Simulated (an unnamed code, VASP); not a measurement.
## One calculation of Li2O, two programs

INCAR

```
SYSTEM = Li2O
  PREC = Accurate
  ENCUT = 520
  EDIFF = 1E-7
  ISMEAR = 0
  SIGMA = 0.05
  LREAL = .FALSE.
  LASPH = .TRUE.
  NELM = 60
  ALGO = Normal
  ISIF = 2
  LWAVE = .FALSE.
  LCHARG = .FALSE.
  GGA = PE
  NBANDS = 13
```

KPOINTS

```
Automatic mesh
0
G
  8 8 8
  0 0 0
```

Contents of POSCAR:

```
Li2O
1.0
    0.0000000000      2.3822360179      2.3128505028
    2.3822360179      0.0000000000      2.3128505028
    2.3822360179      2.3822360179      0.0000000000
Li O
2 1
Direct
    0.2500000000      0.2500000000      0.2500000000
    0.7500000000      0.7500000000      0.7500000000
    0.0000000000      0.0000000000      0.0000000000
```

Input for the unnamed code:

```yaml
crystal:
  lattice:
    - [0.0, 2.3822360179, 2.3128505028]
    - [2.3822360179, 0.0, 2.3128505028]
    - [2.3822360179, 2.3822360179, 0.0]
  atoms:
    - { symbol: Li, position: [0.25, 0.25, 0.25] }
    - { symbol: Li, position: [0.75, 0.75, 0.75] }
    - { symbol: O, position: [0.0, 0.0, 0.0] }
basis:
  ecutwfc: 420
kpoints:
  mp_grid: { grid: [8, 8, 8] }
hamiltonian:
  xc: pbe
scf:
  occupations: { method: gaussian, width: 0.05 }
output:
  forces: true
  stress: true
  eigenvalues: true
```

Change from the starting cell: strain +0.030 along x and y, +0.000 along z, atoms carried along.

Alike in both runs: task single point; functional PBE; k mesh 8 × 8 × 8; occupations gaussian, width 0.05 eV; no spin polarisation.

|  | VASP | unnamed code |
| --- | --- | --- |
| version | VASP 6.6.1 | unnamed code |
| potentials or method | VASP PAW PBE potentials, release 64 (Li_sv, O), cutoff 520 eV | scalar-relativistic, plane waves, PAW |
| valence electrons in the cell | 12 | 12 |

```csv
,VASP,unnamed code,unnamed code less VASP
gap on the k mesh at the Fermi level (eV),4.75,4.76,+0.016
least direct gap on the mesh (eV),4.77,4.76,-0.011
```

With one functional, cell and mesh, what is left measures potentials, basis and numerics.

Noted on VASP's run: the cutoff is short for stress, so the pressure is rough.
